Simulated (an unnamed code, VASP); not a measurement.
## One calculation of Pt, two programs

```
Pt
1.0
     2.77118    0.00000    0.00000
     0.00000    2.77118    0.00000
     0.00000    0.00000   31.68500
Pt
6
Direct
  0.25000 0.25000 0.34717
  0.75000 0.75000 0.40741
  0.25000 0.25000 0.46907
  0.75000 0.75000 0.53093
  0.25000 0.25000 0.59259
  0.75000 0.75000 0.65283
```

Alike in both runs: task single point; functional PBEsol; k mesh 15 × 15 × 1; occupations fermi-dirac, width 0.08 eV; no spin polarisation.

|  | VASP | unnamed code |
| --- | --- | --- |
| version | VASP 6.6.1 | unnamed code |
| potentials or method | VASP PAW PBE potentials, release 64 (Pt), cutoff 520 eV | all-electron LAPW, scalar-relativistic |

VASP gave:

| Item | Value |
| --- | --- |
| rms of the force components (eV/Å) | 0.005 |

Question: Which values does the unnamed code return?

Answer: rms of the force components (eV/Å): 0.001.

VASP's potentials were made for PBE, not for PBEsol. Atom by atom the forces differ by 0.004 eV/Å (rms over components). The unnamed code ran all-electron here, and VASP with PAW potentials.

Spin-orbit coupling is off throughout.

Time and hardware:

- unnamed code: 5.0 min of wall time on 2 threads of an Intel Xeon Platinum 8375C (Ice Lake), started by `dft run input.yaml --threads 2 --pin off --max-ram 4096MiB --backend cpu --events-out ev --progress --plain --runs-dir out`.

Each run was timed once on a host shared with other jobs, which can slow it. A time includes anything else that the run computed. The unnamed code was a development build.
